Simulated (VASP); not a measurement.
SnO2: single point with r2SCAN

The system is SnO2.

```
Sn O
1.0
    -1.99954    1.99954    5.10209
     1.99954   -1.99954    5.10209
     1.99954    1.99954   -5.10209
Sn O
2 4
Direct
  0.75000 0.25000 0.50000
  0.00000 0.00000 0.00000
  0.79637 0.79637 0.00000
  0.95363 0.45363 0.50000
  0.20363 0.20363 0.00000
  0.54637 0.04637 0.50000
```

```yaml
Program: VASP 6.6.1
Task: single point
Functional: r2SCAN
Potentials_or_basis: VASP PAW PBE potentials, release 64 (Sn_d, O)
Cutoff: 520 eV
k_mesh: 10 × 10 × 10
Occupations: gaussian, width 0.02 eV
Spin: no spin polarisation
Dipole_correction: no
Further_INCAR_settings: ALGO = Normal; EDIFF = 1e-06; NBANDS = 35
```

The pressure is 1.0 GPa, the largest force is 0.044 eV/Å and the band gap on the k mesh is 2.36 eV (least direct gap 2.77 eV).

Forces on the atoms (eV/Å):
```
Sn   0.000  0.000  0.000
Sn   0.000  0.000  0.000
O    0.000  0.000 -0.044
O    0.000  0.000  0.044
O    0.000  0.000  0.044
O    0.000  0.000 -0.044
```

Stress tensor (GPa, compression positive):
```
0.87 0.00 0.00
0.00 0.87 0.00
0.00 0.00 1.30
```

Levels at points of the mesh, in eV from the valence-band top:
| k point | band 24 | band 25 | band 26 | band 27 | band 28 | band 29 |
| --- | --- | --- | --- | --- | --- | --- |
| (0.00, 0.00, 0.00) | -0.67 | -0.41 | -0.41 | 2.36 | 6.40 | 9.99 |
| (0.50, 0.00, 0.00) | -0.79 | -0.58 | -0.35 | 5.77 | 7.11 | 8.66 |
| (0.50, 0.50, 0.00) | -0.77 | -0.04 | -0.04 | 8.24 | 8.24 | 8.51 |
| (0.50, 0.50, 0.50) | -1.04 | -0.30 | -0.30 | 5.04 | 5.04 | 8.32 |

It took 36 min on 1 thread of Intel(R) Xeon(R) Platinum 8259CL CPU @ 2.50GHz (Skylake/Cascade Lake), with other jobs on the host, peak memory 0.49 GiB.

Caveat: the PAW data sets were made with another functional, which shifts forces and pressure a little; spin-orbit coupling is left out, which moves the levels of the heavy elements. A k mesh can miss the band edges.
